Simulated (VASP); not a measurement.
# LaBi (Fm-3m) in VASP: single point with LDA

Aim: the single point of LaBi with LDA.

Everything below comes from runs of VASP 6.6.1. Logs are shortened: lines on timing, memory, paths and dates and some standing lists are left out, and cuts for length are marked.

## (1) The cell of the first run

Symmetry: Fm-3m, No. 225, cubic system. Conventional cell: a = 6.508 Å, b = 6.508 Å, c = 6.508 Å, α = 90.00°, β = 90.00°, γ = 90.00°. La (site symmetry m-3m) has 6 Bi at 3.25 Å within 4.3 Å. Bi (site symmetry m-3m) has 6 La at 3.25 Å within 4.3 Å.

## (2) Single point, LDA

File INCAR:

```
SYSTEM = LaBi
ALGO = Normal ; EDIFF = 1E-6
ENCUT = 500 ; GGA = CA
GGA_COMPAT = .False. ; ISIF = 2
ISMEAR = 1 ; LASPH = .True.
LCHARG = .False. ; LMAXMIX = 6
LREAL = .False. ; LWAVE = .False.
NBANDS = 20 ; NELM = 200
PREC = Accurate ; SIGMA = 0.1
```

File KPOINTS:

```
k-points
0
Gamma
  6 6 6
  0 0 0
```

File POSCAR:

```
LaBi
1.0
    0.0000000000      3.2538736816      3.2538736816
    3.2538736816      0.0000000000      3.2538736816
    3.2538736816      3.2538736816      0.0000000000
La Bi
1 1
Direct
    0.0000000000      0.0000000000      0.0000000000
    0.5000000000      0.5000000000      0.5000000000
```

Potentials or basis: VASP PAW LDA potentials, release 64 (La, Bi_d).

Run with:

```console
$ cat potpaw_LDA.64/La/POTCAR potpaw_LDA.64/Bi_d/POTCAR > POTCAR
$ mpirun -np 1 vasp_std > vasp.out
```

OUTCAR:

```text
SYSTEM = LaBi
   EDIFF = 1E-6
   ENCUT = 500
   GGA = CA
   ISIF = 2
   ISMEAR = 1
   LASPH = .True.
   LREAL = .False.
   NELM = 200
   PREC = Accurate

 ion  position               nearest neighbor table
   1  0.000  0.000  0.000-   2 3.25   2 3.25   2 3.25   2 3.25   2 3.25   2 3.25
   2  0.500  0.500  0.500-   1 3.25   1 3.25   1 3.25   1 3.25   1 3.25   1 3.25

  LATTYP: Found a face centered cubic cell.
 ALAT       =     6.5077473632

  Lattice vectors:

 A1 = (   0.0000000000,   3.2538736816,   3.2538736816)
 A2 = (   3.2538736816,   0.0000000000,   3.2538736816)
 A3 = (   3.2538736816,   3.2538736816,   0.0000000000)

Analysis of symmetry for initial positions (statically):
=====================================================================
 Subroutine PRICEL returns:
 Original cell was already a primitive cell.

 Routine SETGRP: Setting up the symmetry group for a
 face centered cubic supercell.

 Subroutine GETGRP returns: Found 48 space group operations
 (whereof 48 operations were pure point group operations)
 out of a pool of 48 trial point group operations.

The static configuration has the point symmetry O_h .

Analysis of symmetry for dynamics (positions and initial velocities):
=====================================================================
 Subroutine PRICEL returns:
 Original cell was already a primitive cell.

 Routine SETGRP: Setting up the symmetry group for a
 face centered cubic supercell.

 Subroutine GETGRP returns: Found 48 space group operations
 (whereof 48 operations were pure point group operations)
 out of a pool of 48 trial point group operations.

The dynamic configuration has the point symmetry O_h .

 Subroutine INISYM returns: Found 48 space group operations
 (whereof 48 operations are pure point group operations),
 and found     1 'primitive' translations

----------------------------------------------------------------------------------------

                                     Primitive cell

  volume of cell :      68.9020

  direct lattice vectors                    reciprocal lattice vectors
     0.000000000  3.253873682  3.253873682    -0.153663003  0.153663003  0.153663003
     3.253873682  0.000000000  3.253873682     0.153663003 -0.153663003  0.153663003
     3.253873682  3.253873682  0.000000000     0.153663003  0.153663003 -0.153663003

  length of vectors
     4.601672291  4.601672291  4.601672291     0.266152128  0.266152128  0.266152128

[... 68 lines left out ...]
   LASPH  =      T    aspherical Exc in radial PAW
   ENCUT  =  500.0 eV  36.75 Ry    6.06 a.u.   8.39  8.39  8.39*2*pi/ulx,y,z
   NELM   =    200;   NELMIN=  2; NELMDL= -5     # of ELM steps
   EDIFF  = 0.1E-05   stopping-criterion for ELM
   LREAL  =      F    real-space projection
   EDIFFG = 0.1E-04   stopping-criterion for IOM
   NSW    =      0    number of steps for IOM
   IBRION =     -1    ionic relax: 0-MD 1-quasi-New 2-CG
   NFREE  =      0    steps in history (QN), initial steepest desc. (CG)
   ISIF   =      2    stress and relaxation
   ISYM   =      2    0-nonsym 1-usesym 2-fastsym
   POTIM  = 0.5000    time-step for ionic-motion
   TEBEG  =    0.0;   TEEND  =   0.0 temperature during run
   PSTRESS=    0.0 pullay stress
   NELECT =      26.0000    total number of electrons
   NUPDOWN=      -1.0000    fix difference up-down
   EMIN   =  10.00;   EMAX   =-10.00  energy-range for DOS
   EFERMI =   0.00;   METHOD = LEGACY
   ISMEAR =     1;   SIGMA  =   0.10  broadening in eV -4-tet -1-fermi 0-gaus
   EFERMI_NEDOS =   21; number of points for ismear=-14 and -15
   IALGO  =     38    algorithm
   IMIX   =      4    mixing-type and parameters
     AMIX     =   0.40;   BMIX     =  1.00
     AMIX_MAG =   1.60;   BMIX_MAG =  1.00
  volume/ion in A,a.u.               =      34.45       232.49
  Fermi-wavevector in a.u.,A,eV,Ry     =   1.183010  2.235566 19.041541  1.399514
  Thomas-Fermi vector in A             =   2.319253
   LORBIT       =      0    0 simple, 1 ext, 2 COOP (PROOUT), +10 PAW based schemes
   GGA     = CA    functional components
   LHFCALC =     F    Hartree Fock is set to
   AEXX    =    0.0000 exact exchange contribution
   IVDW    =     0    specifies the selected vdW correction
   LEPSILON=     F    determine dielectric tensor
   LRPA    =     F    only Hartree local field effects (RPA)
 non-spin polarized calculation
 Methfessel and Paxton  Order N= 1 SIGMA  =   0.10
  energy-cutoff  :      500.00
  volume of cell :       68.90
 maximum number of plane-waves:      1807
 NGX is ok and might be reduce to    36

 number of electron      25.9999995 magnetization

 Free energy of the ion-electron system (eV)
  ---------------------------------------------------
  ext. energy  EPLUGINS =         0.00000000
  ---------------------------------------------------
  free energy    TOTEN  =       -12.28716690 eV

  energy without entropy =      -12.28760071  energy(sigma->0) =      -12.28731150

 E-fermi :   6.8719     XC(G=0):  -9.9289

 val. band max:        6.8032240369   @ k =   0.1667   0.1667   0.0000
 cond. band min:       6.9411221326   @ k =   0.3333   0.3333   0.0000
 fundamental gap:      0.1378980957
 Fermi energy:         6.8719495186

 k-point     1 :       0.0000    0.0000    0.0000
  band No.  band energies     occupation
      1     -25.5089      2.00000
      2     -14.6713      2.00000
      3     -14.6713      2.00000
      4     -14.6134      2.00000
      5     -14.6134      2.00000
      6     -14.6134      2.00000
[... 357 lines left out ...]
     19       9.0458      0.00000
     20       9.1224      0.00000

------------------------ aborting loop because EDIFF is reached ----------------------------------------

  FORCE on cell =-STRESS in cart. coord.  units (eV):
  Direction    XX          YY          ZZ          XY          YZ          ZX
  --------------------------------------------------------------------------------------
  -------------------------------------------------------------------------------------
  Total       -0.0075107     -0.0075107     -0.0075107     -0.0000000      0.0000000     -0.0000000
  in kB       -0.1746454     -0.1746454     -0.1746454     -0.0000000      0.0000000     -0.0000000
  external PRESSURE =      -0.1746454 kB  Pullay stress =       0.0000000 kB

 VOLUME and BASIS-vectors are now :
 -----------------------------------------------------------------------------
  energy-cutoff  :      500.00
  volume of cell :       68.90
      direct lattice vectors                 reciprocal lattice vectors
     0.000000000  3.253873682  3.253873682    -0.153663003  0.153663003  0.153663003
     3.253873682  0.000000000  3.253873682     0.153663003 -0.153663003  0.153663003
     3.253873682  3.253873682  0.000000000     0.153663003  0.153663003 -0.153663003

 POSITION                                       TOTAL-FORCE (eV/Angst)
 -----------------------------------------------------------------------------------
      0.00000      0.00000      0.00000        -0.000000      0.000000     -0.000000
      3.25387      3.25387      3.25387         0.000000     -0.000000      0.000000
 -----------------------------------------------------------------------------------
    total drift:                                0.000000      0.000000      0.000000

  FREE ENERGIE OF THE ION-ELECTRON SYSTEM (eV)
  ---------------------------------------------------
  free  energy   TOTEN  =       -12.2871668959 eV

  energy  without entropy=      -12.2876007070  energy(sigma->0) =      -12.28731150
```

stdout:

```text
POSCAR found type information on POSCAR LaBi
 POSCAR found :  2 types and       2 ions
 scaLAPACK will be used
 LDA part: xc-table for (Slater(with rela. corr.)+CA(PZ))
 , standard interpolation
 POSCAR, INCAR and KPOINTS ok, starting setup
 FFT: planning ... GRIDC
 FFT: planning ... GRID_SOFT
 FFT: planning ... GRID
 WAVECAR not read
 entering main loop
```

It took 19 s on 1 thread of Intel Xeon (Emerald Rapids), shared host; peak memory 0.19 GiB.

Results:

```
Free energy            : -12.2872 eV
Pressure               : 0.0 GPa
Band gap on the k mesh : zero (bands 13 and 14 overlap by 0.50 eV)
```

Caveat: spin-orbit coupling is left out, which moves the levels of the heavy elements.

The gap in the log of VASP goes by the Fermi energy; the results here count the filled bands.